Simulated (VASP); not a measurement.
# Si (Fd-3m) in VASP: a series of runs

The runs below take Si through single point, with LDA.

Program: VASP 6.6.1. These are calculated values, not measurements. Logs are shortened: lines on timing, memory, paths and dates and some standing lists are left out, and cuts for length are marked.

### 1 The cell of the first run

The structure is cubic, space group Fd-3m (No. 227). Conventional cell: a = 5.507 Å, b = 5.507 Å, c = 5.507 Å, α = 90.00°, β = 90.00°, γ = 90.00°. Within 3.2 Å of Si (site symmetry -43m) lie 4 Si at 2.38 Å.

### 2 Single point, LDA (20.88 Å³/atom)

INCAR

```
SYSTEM = Si
  PREC = Accurate
  ENCUT = 500
  EDIFF = 1E-6
  ISMEAR = 0
  SIGMA = 0.02
  LREAL = .FALSE.
  LASPH = .TRUE.
  NELM = 120
  ALGO = Normal
  ISIF = 2
  LWAVE = .FALSE.
  LCHARG = .FALSE.
  NBANDS = 11
  GGA_COMPAT = .FALSE.
```

KPOINTS

```
regular mesh
0
G
  12 12 12
  0 0 0
```

POSCAR

```
Si
1.0
    0.0000000000      2.7537262051      2.7537262051
    2.7537262051      0.0000000000      2.7537262051
    2.7537262051      2.7537262051      0.0000000000
Si
2
Direct
    0.5000000000      0.5000000000      0.5000000000
    0.7500000000      0.7500000000      0.7500000000
```

Potentials or basis: VASP PAW LDA potentials, release 64 (Si).

On the command line:

```bash
$ cat potpaw_LDA.64/Si/POTCAR > POTCAR
$ mpirun -np 1 vasp_std > vasp.out
```

OUTCAR:

```text
SYSTEM = Si
   PREC = Accurate
   ENCUT = 500
   EDIFF = 1E-6
   ISMEAR = 0
   LREAL = .FALSE.
   LASPH = .TRUE.
   NELM = 120
   ISIF = 2

 ion  position               nearest neighbor table
   1  0.500  0.500  0.500-   2 2.38   2 2.38   2 2.38   2 2.38
   2  0.750  0.750  0.750-   1 2.38   1 2.38   1 2.38   1 2.38

  LATTYP: Found a face centered cubic cell.
 ALAT       =     5.5074524102

  Lattice vectors:

 A1 = (   0.0000000000,   2.7537262051,   2.7537262051)
 A2 = (   2.7537262051,   0.0000000000,   2.7537262051)
 A3 = (   2.7537262051,   2.7537262051,   0.0000000000)

Analysis of symmetry for initial positions (statically):
=====================================================================
 Subroutine PRICEL returns:
 Original cell was already a primitive cell.

 Routine SETGRP: Setting up the symmetry group for a
 face centered cubic supercell.

 Subroutine GETGRP returns: Found 48 space group operations
 (whereof 24 operations were pure point group operations)
 out of a pool of 48 trial point group operations.

The static configuration has the point symmetry T_d .
 The point group associated with its full space group is O_h .

Analysis of symmetry for dynamics (positions and initial velocities):
=====================================================================
 Subroutine PRICEL returns:
 Original cell was already a primitive cell.

 Routine SETGRP: Setting up the symmetry group for a
 face centered cubic supercell.

 Subroutine GETGRP returns: Found 48 space group operations
 (whereof 24 operations were pure point group operations)
 out of a pool of 48 trial point group operations.

The dynamic configuration has the point symmetry T_d .
 The point group associated with its full space group is O_h .

 Subroutine INISYM returns: Found 48 space group operations
 (whereof 24 operations are pure point group operations),
 and found     1 'primitive' translations

----------------------------------------------------------------------------------------

                                     Primitive cell

  volume of cell :      41.7631

  direct lattice vectors                    reciprocal lattice vectors
     0.000000000  2.753726205  2.753726205    -0.181572155  0.181572155  0.181572155
     2.753726205  0.000000000  2.753726205     0.181572155 -0.181572155  0.181572155
     2.753726205  2.753726205  0.000000000     0.181572155  0.181572155 -0.181572155

  length of vectors
     3.894356946  3.894356946  3.894356946     0.314492197  0.314492197  0.314492197

  position of ions in fractional coordinates (direct lattice)
     0.500000000  0.500000000  0.500000000
     0.750000000  0.750000000  0.750000000

  ion indices of the primitive-cell ions
   primitive index   ion index
                 1           1
                 2           2

----------------------------------------------------------------------------------------

 KPOINTS: regular mesh

Automatic generation of k-mesh.
 Grid dimensions read from file:
 generate k-points for:   12   12   12

 Generating k-lattice:

  Cartesian coordinates                     Fractional coordinates (reciprocal lattice)
    -0.015131013  0.015131013  0.015131013     0.083333333  0.000000000  0.000000000
     0.015131013 -0.015131013  0.015131013     0.000000000  0.083333333  0.000000000
     0.015131013  0.015131013 -0.015131013     0.000000000  0.000000000  0.083333333

  Length of vectors
     0.026207683  0.026207683  0.026207683

  Shift w.r.t. Gamma in fractional coordinates (k-lattice)
     0.000000000  0.000000000  0.000000000

 Subroutine IBZKPT returns following result:
 ===========================================

 Found     72 irreducible k-points:

 Following reciprocal coordinates:
            Coordinates               Weight
  0.000000  0.000000  0.000000      1.000000
  0.083333  0.000000  0.000000      8.000000
  0.166667  0.000000  0.000000      8.000000
  0.250000  0.000000  0.000000      8.000000
  0.333333  0.000000  0.000000      8.000000
  0.416667  0.000000  0.000000      8.000000
[... 16 lines left out ...]
  0.500000  0.166667  0.000000     24.000000
 -0.416667  0.166667  0.000000     24.000000
 [... further k-points ...]
   k-points           NKPTS =     72   k-points in BZ     NKDIM =     72   number of bands    NBANDS=     11
   number of dos      NEDOS =    301   number of ions     NIONS =      2
   total plane-waves  NPLWV =  21952
   dimension x,y,z NGX =    28 NGY =   28 NGZ =   28
   dimension x,y,z NGXF=    56 NGYF=   56 NGZF=   56
   ions per type =               2
   NGX,Y,Z   is equivalent  to a cutoff of  11.95, 11.95, 11.95 a.u.
   NGXF,Y,Z  is equivalent  to a cutoff of  23.91, 23.91, 23.91 a.u.
 SYSTEM =  Si
   PREC   = accura    normal or accurate (medium, high low for compatibility)
   ISTART =      0    job   : 0-new  1-cont  2-samecut
   ICHARG =      2    charge: 1-file 2-atom 10-const
   ISPIN  =      1    spin polarized calculation?
   LNONCOLLINEAR =      F non collinear calculations
   LSORBIT =      F    spin-orbit coupling
   LASPH  =      T    aspherical Exc in radial PAW
   ENCUT  =  500.0 eV  36.75 Ry    6.06 a.u.   7.10  7.10  7.10*2*pi/ulx,y,z
   NELM   =    120;   NELMIN=  2; NELMDL= -5     # of ELM steps
   EDIFF  = 0.1E-05   stopping-criterion for ELM
   LREAL  =      F    real-space projection
   EDIFFG = 0.1E-04   stopping-criterion for IOM
   NSW    =      0    number of steps for IOM
   IBRION =     -1    ionic relax: 0-MD 1-quasi-New 2-CG
   NFREE  =      0    steps in history (QN), initial steepest desc. (CG)
   ISIF   =      2    stress and relaxation
   ISYM   =      2    0-nonsym 1-usesym 2-fastsym
   POTIM  = 0.5000    time-step for ionic-motion
   TEBEG  =    0.0;   TEEND  =   0.0 temperature during run
   PSTRESS=    0.0 pullay stress
   NELECT =       8.0000    total number of electrons
   NUPDOWN=      -1.0000    fix difference up-down
   EMIN   =  10.00;   EMAX   =-10.00  energy-range for DOS
   EFERMI =   0.00;   METHOD = LEGACY
   ISMEAR =     0;   SIGMA  =   0.02  broadening in eV -4-tet -1-fermi 0-gaus
   EFERMI_NEDOS =   21; number of points for ismear=-14 and -15
   IALGO  =     38    algorithm
   IMIX   =      4    mixing-type and parameters
     AMIX     =   0.40;   BMIX     =  1.00
     AMIX_MAG =   1.60;   BMIX_MAG =  1.00
  volume/ion in A,a.u.               =      20.88       140.92
  Fermi-wavevector in a.u.,A,eV,Ry     =   0.943715  1.783362 12.117315  0.890598
  Thomas-Fermi vector in A             =   2.071449
   LORBIT       =      0    0 simple, 1 ext, 2 COOP (PROOUT), +10 PAW based schemes
   GGA     = CA    functional components
   LHFCALC =     F    Hartree Fock is set to
   AEXX    =    0.0000 exact exchange contribution
   IVDW    =     0    specifies the selected vdW correction
   LEPSILON=     F    determine dielectric tensor
   LRPA    =     F    only Hartree local field effects (RPA)
 non-spin polarized calculation
 Gauss-broadening in eV      SIGMA  =   0.02
  energy-cutoff  :      500.00
  volume of cell :       41.76
 maximum number of plane-waves:      1074
   NGX = 15   NGY = 15   NGZ = 15

 number of electron       7.9999999 magnetization

 Free energy of the ion-electron system (eV)
  ---------------------------------------------------
  ext. energy  EPLUGINS =         0.00000000
  ---------------------------------------------------
  free energy    TOTEN  =       -11.88220818 eV

  energy without entropy =      -11.88220818  energy(sigma->0) =      -11.88220818

 E-fermi :   5.4429     XC(G=0):  -9.4484

 val. band max:        5.3484115647   @ k =   0.0000   0.0000   0.0000
 cond. band min:       5.8858031880   @ k =   0.4167   0.4167   0.0000
 fundamental gap:      0.5373916233
 Fermi energy:         5.4429321921

 k-point     1 :       0.0000    0.0000    0.0000
  band No.  band energies     occupation
      1      -6.3269      2.00000
      2       5.3484      2.00000
      3       5.3484      2.00000
      4       5.3484      2.00000
      5       7.8531      0.00000
      6       7.8531      0.00000
      7       7.8531      0.00000
      8       8.0831      0.00000
      9      12.8498      0.00000
     10      13.0520      0.00000
     11      13.0520      0.00000

 k-point     2 :       0.0833    0.0000    0.0000
  band No.  band energies     occupation
      1      -6.2391      2.00000
      2       4.4756      2.00000
      3       5.2106      2.00000
      4       5.2106      2.00000
      5       7.7784      0.00000
      6       8.0555      0.00000
      7       8.0555      0.00000
      8       8.8724      0.00000
      9      12.7779      0.00000
     10      12.7779      0.00000
     11      13.2331      0.00000

 k-point     3 :       0.1667    0.0000    0.0000
  band No.  band energies     occupation
      1      -5.9786      2.00000
      2       2.9796      2.00000
      3       4.9153      2.00000
      4       4.9153      2.00000
      5       7.4643      0.00000
      6       8.4763      0.00000
      7       8.4763      0.00000
      8      10.3203      0.00000
      9      12.4062      0.00000
     10      12.4062      0.00000
     11      14.0003      0.00000
[... 267 lines left out ...]
 k-point    23 :       0.5000    0.1667    0.0000
  band No.  band energies     occupation
      1      -3.9354      2.00000
      2      -1.1190      2.00000
      3       2.6368      2.00000
      4       3.6387      2.00000
      5       7.2872      0.00000
      6       9.2676      0.00000
      7       9.8818      0.00000
      8      11.5585      0.00000
      9      14.4491      0.00000
     10      15.6313      0.00000
     11      16.6980      0.00000

 k-point    24 :      -0.4167    0.1667    0.0000
  band No.  band energies     occupation
      1      -3.8276      2.00000
      2      -1.2703      2.00000
      3       2.4331      2.00000
      4       3.8147      2.00000
      5       7.4132      0.00000
      6       9.2322      0.00000
      7       9.6638      0.00000
      8      13.0456      0.00000
      9      13.5724      0.00000
     10      13.9805      0.00000
     11      16.1523      0.00000

 [... further k-points ...]

------------------------ aborting loop because EDIFF is reached ----------------------------------------

  FORCE on cell =-STRESS in cart. coord.  units (eV):
  Direction    XX          YY          ZZ          XY          YZ          ZX
  --------------------------------------------------------------------------------------
  -------------------------------------------------------------------------------------
  Total       -1.2816016     -1.2816016     -1.2816016     -0.0000000      0.0000000      0.0000000
  in kB      -49.1667318    -49.1667318    -49.1667318     -0.0000000      0.0000000      0.0000000
  external PRESSURE =     -49.1667318 kB  Pullay stress =       0.0000000 kB

 VOLUME and BASIS-vectors are now :
 -----------------------------------------------------------------------------
  energy-cutoff  :      500.00
  volume of cell :       41.76
      direct lattice vectors                 reciprocal lattice vectors
     0.000000000  2.753726205  2.753726205    -0.181572155  0.181572155  0.181572155
     2.753726205  0.000000000  2.753726205     0.181572155 -0.181572155  0.181572155
     2.753726205  2.753726205  0.000000000     0.181572155  0.181572155 -0.181572155

 POSITION                                       TOTAL-FORCE (eV/Angst)
 -----------------------------------------------------------------------------------
      2.75373      2.75373      2.75373        -0.000000     -0.000000     -0.000000
      4.13059      4.13059      4.13059         0.000000      0.000000      0.000000
 -----------------------------------------------------------------------------------
    total drift:                                0.000000      0.000000     -0.000000

  FREE ENERGIE OF THE ION-ELECTRON SYSTEM (eV)
  ---------------------------------------------------
  free  energy   TOTEN  =       -11.8822081841 eV

  energy  without entropy=      -11.8822081841  energy(sigma->0) =      -11.88220818
```

Wall time 31 s (1 thread of Intel Xeon (Emerald Rapids), shared host); peak memory 0.14 GiB.

Results:

- Free energy: -11.8822 eV
- Pressure: -4.9 GPa
- Band gap on the k mesh: 0.54 eV (least direct gap 2.44 eV)

Caveat: the cell stands under tension. A k mesh can miss the band edges.

### 3 Single point, LDA

This run uses another cell than the first one, of 19.70 Å³/atom.

INCAR

```
PREC = Accurate
ENCUT = 500
EDIFF = 1E-6
ISMEAR = 0
SIGMA = 0.02
LREAL = False
LASPH = True
NELM = 120
ALGO = Normal
ISIF = 2
LWAVE = False
LCHARG = False
NBANDS = 11
GGA_COMPAT = False
```

KPOINTS

```
regular mesh
0
Gamma
  12 12 12
```

POSCAR

```
Si
1.0
    0.0000000000      2.7007567427      2.7007567427
    2.7007567427      0.0000000000      2.7007567427
    2.7007567427      2.7007567427      0.0000000000
Si
2
Direct
    0.5000000000      0.5000000000      0.5000000000
    0.7500000000      0.7500000000      0.7500000000
```

Potentials or basis: VASP PAW LDA potentials, release 64 (Si).

On the command line:

```bash
$ cat potpaw_LDA.64/Si/POTCAR > POTCAR
$ mpirun -np 1 vasp_std > vasp.out
```

Wall time 24 s (1 thread of Intel Xeon (Emerald Rapids), shared host); peak memory 0.14 GiB.

The run converged. Its results:

* Free energy: -11.9197 eV
* Pressure: 0.1 GPa
* Band gap on the k mesh: 0.44 eV (least direct gap 2.53 eV)

Levels at points of the mesh, in eV from the valence-band top:
```tsv
k point	band 1	band 2	band 3	band 4	band 5	band 6	band 7	band 8
(0.00, 0.00, 0.00)	-12.07	0.00	0.00	0.00	2.53	2.53	2.53	3.40
(0.50, 0.00, 0.00)	-9.69	-7.07	-1.21	-1.21	1.49	3.29	3.29	7.54
(0.50, 0.50, 0.00)	-7.87	-7.87	-2.90	-2.90	0.57	0.57	10.12	10.12
```

### 4 Single point, LDA (21.47 Å³/atom)

This run uses another cell than the first one, of 21.47 Å³/atom.

INCAR

```
PREC = Accurate
ENCUT = 500
EDIFF = 1E-6
ISMEAR = 0
SIGMA = 0.02
LREAL = F
LASPH = T
NELM = 120
ALGO = Normal
ISIF = 2
LWAVE = F
LCHARG = T
LELF = T
LVHAR = T
NBANDS = 11
GGA_COMPAT = F
```

KPOINTS is that of step 3.

POSCAR

```
Si
1.0
    0.0000000000      2.7794634558      2.7794634558
    2.7794634558      0.0000000000      2.7794634558
    2.7794634558      2.7794634558      0.0000000000
Si
2
Direct
    0.5000000000      0.5000000000      0.5000000000
    0.7500000000      0.7500000000      0.7500000000
```

Potentials or basis: VASP PAW LDA potentials, release 64 (Si).

On the command line:

```bash
$ cat potpaw_LDA.64/Si/POTCAR > POTCAR
$ mpirun -np 1 vasp_std > vasp.out
```

OUTCAR:

```text
PREC = Accurate
   ENCUT = 500
   EDIFF = 1E-6
   ISMEAR = 0
   LREAL = F
   LASPH = T
   NELM = 120
   ISIF = 2

 ion  position               nearest neighbor table
   1  0.500  0.500  0.500-   2 2.41   2 2.41   2 2.41   2 2.41
   2  0.750  0.750  0.750-   1 2.41   1 2.41   1 2.41   1 2.41

  LATTYP: Found a face centered cubic cell.
 ALAT       =     5.5589269116

  Lattice vectors:

 A1 = (   0.0000000000,   2.7794634558,   2.7794634558)
 A2 = (   2.7794634558,   0.0000000000,   2.7794634558)
 A3 = (   2.7794634558,   2.7794634558,   0.0000000000)

Analysis of symmetry for initial positions (statically):
=====================================================================
 Subroutine PRICEL returns:
 Original cell was already a primitive cell.

 Routine SETGRP: Setting up the symmetry group for a
 face centered cubic supercell.

 Subroutine GETGRP returns: Found 48 space group operations
 (whereof 24 operations were pure point group operations)
 out of a pool of 48 trial point group operations.

The static configuration has the point symmetry T_d .
[... 173 lines left out ...]
      1      -6.4161      2.00000
      2       5.0781      2.00000
      3       5.0781      2.00000
      4       5.0781      2.00000
      5       7.5067      0.00000
      6       7.5687      0.00000
      7       7.5687      0.00000
      8       7.5687      0.00000
      9      12.4657      0.00000
     10      12.7642      0.00000
     11      12.7642      0.00000
[... 309 lines left out ...]
 k-point    24 :      -0.4167    0.1667    0.0000
  band No.  band energies     occupation
      1      -3.9886      2.00000
      2      -1.4396      2.00000
      3       2.2244      2.00000
      4       3.5814      2.00000
      5       7.1128      0.00000
      6       8.9013      0.00000
      7       9.3697      0.00000
      8      12.6596      0.00000
      9      13.1754      0.00000
     10      13.6423      0.00000
     11      15.7466      0.00000

 [... further k-points ...]

------------------------ aborting loop because EDIFF is reached ----------------------------------------

  FORCE on cell =-STRESS in cart. coord.  units (eV):
  Direction    XX          YY          ZZ          XY          YZ          ZX
  --------------------------------------------------------------------------------------
  -------------------------------------------------------------------------------------
  Total       -1.8412562     -1.8412562     -1.8412562     -0.0000000      0.0000000     -0.0000000
  in kB      -68.6929092    -68.6929092    -68.6929092     -0.0000000      0.0000000     -0.0000000
  external PRESSURE =     -68.6929092 kB  Pullay stress =       0.0000000 kB

 VOLUME and BASIS-vectors are now :
 -----------------------------------------------------------------------------
  energy-cutoff  :      500.00
  volume of cell :       42.95
      direct lattice vectors                 reciprocal lattice vectors
     0.000000000  2.779463456  2.779463456    -0.179890834  0.179890834  0.179890834
     2.779463456  0.000000000  2.779463456     0.179890834 -0.179890834  0.179890834
     2.779463456  2.779463456  0.000000000     0.179890834  0.179890834 -0.179890834

 POSITION                                       TOTAL-FORCE (eV/Angst)
 -----------------------------------------------------------------------------------
      2.77946      2.77946      2.77946         0.000000      0.000000      0.000000
      4.16920      4.16920      4.16920        -0.000000     -0.000000     -0.000000
 -----------------------------------------------------------------------------------
    total drift:                                0.000000     -0.000000     -0.000000

  FREE ENERGIE OF THE ION-ELECTRON SYSTEM (eV)
  ---------------------------------------------------
  free  energy   TOTEN  =       -11.8386414759 eV

  energy  without entropy=      -11.8386414759  energy(sigma->0) =      -11.83864148
```

Run time: 43 s. Hardware: 1 thread of Intel Xeon 8481C, shared host; peak memory 0.15 GiB.

Results:

* Free energy: -11.8386 eV
* Pressure: -6.9 GPa
* Band gap on the k mesh: 0.58 eV (least direct gap 2.31 eV)

Caveat: the cell stands under tension. A k mesh can miss the band edges.

### 5 Single point, LDA (19.11 Å³/atom)

This run uses another cell than the first one, of 19.11 Å³/atom.

INCAR

```
PREC = Accurate ; ENCUT = 500
EDIFF = 1E-6 ; ISMEAR = 0
SIGMA = 0.02 ; LREAL = False
LASPH = True ; NELM = 120
ALGO = Normal ; ISIF = 2
LWAVE = False ; LCHARG = False
NBANDS = 11 ; GGA_COMPAT = False
```

KPOINTS

```
Automatic mesh
0
Gamma
  12 12 12
```

POSCAR

```
Si
1.0
    0.0000000000      2.6734745063      2.6734745063
    2.6734745063      0.0000000000      2.6734745063
    2.6734745063      2.6734745063      0.0000000000
Si
2
Direct
    0.5000000000      0.5000000000      0.5000000000
    0.7500000000      0.7500000000      0.7500000000
```

On the command line:

```bash
$ cat potpaw_LDA.64/Si/POTCAR > POTCAR
$ mpirun -np 1 vasp_std > vasp.out
```

Wall time 12 s (1 thread of Intel Xeon 8481C, shared host); peak memory 0.14 GiB.

It converged, with:

```
Free energy            : -11.9078 eV
Pressure               : 3.2 GPa
Band gap on the k mesh : 0.39 eV (least direct gap 2.54 eV)
```

Levels at points of the mesh, in eV from the valence-band top:
```csv
k point,band 2,band 3,band 4,band 5,band 6,band 7
"(0.00, 0.00, 0.00)",0.00,0.00,0.00,2.54,2.54,2.54
"(0.50, 0.00, 0.00)",-7.21,-1.24,-1.24,1.60,3.27,3.27
"(0.50, 0.50, 0.00)",-7.97,-2.98,-2.98,0.51,0.51,10.38
```

Caveat: the cell stands under pressure. A k mesh can miss the band edges.

### 6 Overview

```tsv
cell	gap on the mesh (eV)	pressure (GPa)
a = 3.894 Å, angles 60.0°, 2 atoms	0.54	-4.9
a = 3.819 Å, angles 60.0°, 2 atoms	0.44	0.1
a = 3.931 Å, angles 60.0°, 2 atoms	0.58	-6.9
a = 3.781 Å, angles 60.0°, 2 atoms	0.39	3.2
```

Alike in all rows: task single point; level LDA; potentials or basis VASP PAW LDA potentials, release 64 (Si); no spin polarisation; k mesh 12 × 12 × 12; cutoff (eV) 500; smearing gaussian 0.02 eV.

Caveats: the cell stands under tension (at least some runs); the cell stands under pressure (at least some runs).

Absolute energies hang on the potentials; compare differences alone.
